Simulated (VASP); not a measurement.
Write the native input for VASP 6.6.1 that does the following.

- Task: single point
- Functional: PBE
- Potentials or basis: VASP PAW PBE potentials, release 64 (Li_sv, Nb_sv, O)
- Cutoff: 880 eV
- k mesh: 1 × 1 × 1, shifted
- Occupations: fermi-dirac, width 0.01 eV
- Spin: no spin polarisation
- Dipole correction: no
- Further INCAR settings: LREAL = Auto; ALGO = Normal; EDIFF = 1e-06; NBANDS = 162; ISYM = -1

The structure of LiNbO3 lies in POSCAR:

```
LiNbO3
1.0
    2.5949501352      1.4981951591      4.6722232478
   -5.1899002704      2.9963903182      9.3444464955
    0.0000000000     -5.9927806363      9.3444464955
Li Nb O
8 8 24
Direct
    0.7152210281      0.3600685521      0.3588387187
    0.2153584353      0.1099640009      0.1089458700
    0.7152309202      0.3598772822      0.8589303229
    0.2154846310      0.1098894899      0.6089351372
    0.7154991320      0.8601017828      0.3587571330
    0.2153465100      0.6099232310      0.1089540556
    0.7155040617      0.8600020655      0.8587055948
    0.2152912985      0.6099152469      0.6088198180
    0.9963636489      0.5007723721      0.4994322757
    0.4963832503      0.2505671212      0.2496316899
    0.9963658080      0.5007450537      0.9994483137
    0.4963907718      0.2505550308      0.7496191208
    0.9965153420      1.0007521102      0.4993860045
    0.4964943712      0.7505391821      0.2496274449
    0.9964888917      1.0007224673      0.9994528599
    0.4964932957      0.7505063861      0.7496434619
    0.2755588120      0.3219584328      0.4435471946
    0.6393138751      0.4451418097      0.1387867994
    0.8872972038      0.1400112132      0.3201882957
    0.3873431211      0.0712745734      0.3888641118
    0.7753919920      0.1947042536      0.0708479900
    0.1392999625      0.3898589756      0.1940669431
    0.2755003162      0.3218993016      0.9435860851
    0.6392889641      0.4451793729      0.6387511505
    0.8873043926      0.1399679221      0.8202095624
    0.3873404797      0.0712703597      0.8888459051
    0.7753939869      0.1947219483      0.5708145765
    0.1392629409      0.3899089323      0.6940804627
    0.2753872977      0.8219083182      0.4436052404
    0.6393100976      0.9451686324      0.1388265254
    0.8874575362      0.6399360868      0.3201325582
    0.3873675113      0.5712929466      0.3888700356
    0.7754577793      0.6946833383      0.0707960051
    0.1393599781      0.8899260831      0.1940312325
    0.2753688301      0.8218769313      0.9436225031
    0.6394163692      0.9451287358      0.6388243304
    0.8874049526      0.6399565287      0.8201447871
    0.3873878918      0.5712649730      0.8888846414
    0.7754943223      0.6946854684      0.5707600969
    0.1394553119      0.8899319321      0.6940178315
```

The input as run:

INCAR

```
  PREC = Accurate
  ENCUT = 880
  EDIFF = 1E-6
  ISMEAR = -1
  SIGMA = 0.01
  LREAL = Auto
  LASPH = T
  NELM = 120
  ALGO = Normal
  ISIF = 2
  LWAVE = F
  LCHARG = T
  GGA = PE
  LELF = T
  LVHAR = T
  NBANDS = 162
  GGA_COMPAT = F
  ISYM = -1
```

KPOINTS

```
explicit points
1
Reciprocal
  0.25000000   0.25000000   0.25000000 1
```

Potentials or basis: VASP PAW PBE potentials, release 64 (Li_sv, Nb_sv, O).

Launch:

```sh
$ cat potpaw_PBE.64/Li_sv/POTCAR potpaw_PBE.64/Nb_sv/POTCAR potpaw_PBE.64/O/POTCAR > POTCAR
$ mpirun -np 1 vasp_std > vasp.out
```

It gave:

| Quantity | Value |
| --- | --- |
| Pressure | -0.4 GPa |
| Largest force | 0.034 eV/Å |
| Band gap on the k mesh | 3.69 eV |

Caveat: a shifted mesh leaves out Γ, where band edges can lie.

Wall time 7 min on 1 thread of Intel(R) Xeon(R) 6975P-C (Granite Rapids), with other jobs on the host, peak memory 1.2 GiB.
